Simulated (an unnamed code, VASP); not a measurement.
## One calculation of In3Se, two programs

Contents of INCAR:

```
ALGO     = Normal         # electronic algorithm
EDIFF    = 1E-6           # SCF threshold, eV
ENCUT    = 520            # plane-wave cutoff, eV
GGA      = PE             # functional
ISIF     = 2              # what is computed and relaxed
ISMEAR   = -1             # smearing method
LASPH    = True           # aspherical terms in the spheres
LCHARG   = True           # write CHGCAR
LELF     = True           # ELF
LREAL    = False          # projectors in reciprocal space
LVHAR    = True         
LWAVE    = False          # write WAVECAR
NBANDS   = 30             # bands
NELM     = 80             # most SCF steps
PREC     = Accurate       # precision mode
SIGMA    = 0.05           # smearing width, eV
```

KPOINTS

```
k-points
0
Gamma
  6 6 6
```

File POSCAR:

```
In3Se
1.0
    4.8355718940      0.0000000000      0.0000000000
    0.0000000000      4.8355718940      0.0000000000
    0.0000000000      0.0000000000      4.8355718940
In Se
3 1
Direct
    0.5000000000      0.5000000000      0.0000000000
    0.5000000000      0.0000000000      0.5000000000
    0.0000000000      0.5000000000      0.5000000000
    0.0000000000      0.0000000000      0.0000000000
```

The input input.yaml:

```yaml
crystal:
  lattice:
    - [4.835571894, 0.0, 0.0]
    - [0.0, 4.835571894, 0.0]
    - [0.0, 0.0, 4.835571894]
  atoms:
    - { symbol: In, position: [0.5, 0.5, 0.0] }
    - { symbol: In, position: [0.5, 0.0, 0.5] }
    - { symbol: In, position: [0.0, 0.5, 0.5] }
    - { symbol: Se, position: [0.0, 0.0, 0.0] }
hamiltonian:
  xc: pbe
  pseudopotentials: { kind: paw }
kpoints:
  mp_grid: { grid: [6, 6, 6] }
scf:
  occupations: { method: fermi_dirac, width: 0.05 }
output:
  forces: true
  stress: true
  eigenvalues: true
  write_density: true
  write_potential: true
  elf: true
  volumetric_format: npy
```

Alike in both runs: task single point; functional PBE; k mesh 6 × 6 × 6; occupations fermi-dirac, width 0.05 eV; no spin polarisation.

```csv
,VASP,unnamed code
version,VASP 6.6.1,unnamed code
potentials or method,"VASP PAW PBE potentials, release 64 (In_d, Se)",unnamed-code PAW
plane-wave cutoff (eV),520,420
valence electrons in the cell,45,55
```

|  | VASP | unnamed code | unnamed code less VASP |
| --- | --- | --- | --- |
| gap on the k mesh at the Fermi level (eV) | none | none | - |
| pressure (GPa) | -0.9 | -0.9 | +0.01 |

A gap of «none» marks a metal or a gap that the smearing closes. The functional is the same, so the differences come from potentials, cutoffs and numerics. VASP's potentials hold 45 valence electrons a cell and the unnamed code's 55, so a difference there can come from the potentials and not from the codes.

Cost of the runs:

|  | VASP | unnamed code |
| --- | --- | --- |
| wall time | not given | 2.3 s |
| run on | 1 core | 2 threads |
| processor | Intel Xeon Platinum 8488C (Sapphire Rapids) | AMD EPYC 7R43 (Zen 3) |
| launch command | `mpirun -np 1 vasp_std > vasp.out` | `dft run input.yaml --threads 2 --pin off --max-ram 5120MiB --backend cpu --events-out ev --progress --plain --runs-dir out` |

Each run was timed once on a host shared with other jobs, which can slow it. A time includes anything else that the run computed. The unnamed code was a development build.
